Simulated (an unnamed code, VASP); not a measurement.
**One calculation of MgRh, two programs**

File INCAR:

```
PREC = Accurate ; ENCUT = 520
EDIFF = 1E-6 ; ISMEAR = -1
SIGMA = 0.05 ; LREAL = F
LASPH = T ; NELM = 100
ALGO = Normal ; ISIF = 2
LWAVE = F ; LCHARG = F
GGA = CA ; NBANDS = 16
```

File KPOINTS:

```
regular mesh
0
Gamma
  10 10 10
```

Contents of POSCAR:

```
MgRh
1.0
    3.0992000000      0.0000000000      0.0000000000
    0.0000000000      3.0992000000      0.0000000000
    0.0000000000      0.0000000000      3.0992000000
Mg Rh
1 1
Direct
   -0.0600000000     -0.0600000000     -0.0600000000
    0.5600000000      0.5600000000      0.5600000000
```

Input for the unnamed code:

```yaml
crystal:
  lattice:
    - [3.0992, 0.0, 0.0]
    - [0.0, 3.0992, 0.0]
    - [0.0, 0.0, 3.0992]
  atoms:
    - { symbol: Mg, position: [-0.06, -0.06, -0.06] }
    - { symbol: Rh, position: [0.56, 0.56, 0.56] }
kpoints:
  mp_grid: { grid: [10, 10, 10] }
scf:
  occupations: { method: fermi_dirac, width: 0.05 }
hamiltonian:
  xc: lda
  pseudopotentials: { kind: all_electron, lapw: { basis_error: 0.001 } }
output:
  forces: true
  stress: true
  eigenvalues: true
  populations: true
```

Change from the starting cell: shortest bond scaled by 0.76, LAPW.

Alike in both runs: task single point; functional LDA; k mesh 10 × 10 × 10; occupations fermi-dirac, width 0.05 eV; no spin polarisation.

|  | VASP | unnamed code |
| --- | --- | --- |
| version | VASP 6.6.1 | unnamed code |
| potentials or method | VASP PAW LDA potentials, release 64 (Mg, Rh_pv), cutoff 520 eV | all-electron LAPW, scalar-relativistic |

|  | VASP | unnamed code | unnamed code less VASP |
| --- | --- | --- | --- |
| pressure (GPa) | 14.4 | 14.5 | +0.11 |
| traceless stress, the component that is largest in VASP (GPa) | 17.47 | 17.30 | -0.177 |
| rms of the force components (eV/Å) | 3.916 | 3.872 | -0.0442 |

LDA's correlation is that of Perdew and Zunger in VASP and of Perdew and Wang (1992) in the unnamed code. Atom by atom the forces differ by 0.044 eV/Å (rms over components). The unnamed code ran all-electron here, and VASP with PAW potentials.

How long it took:

|  | unnamed code | VASP |
| --- | --- | --- |
| wall time | 32 s | not given |
| run on | 1 thread | 1 core |
| processor | Intel Xeon Platinum 8488C (Sapphire Rapids) | AMD EPYC 7R43 (Zen 3) |
| launch command | `dft run input.yaml --threads 1 --pin off --max-ram 2048MiB --backend cpu --events-out ev --progress --plain --runs-dir out` | `mpirun -np 1 vasp_std > vasp.out` |

Each run was timed once on a shared host, so it is rough. A time includes anything else that the run computed. The unnamed code was a development build. These times show the scale of the cost.
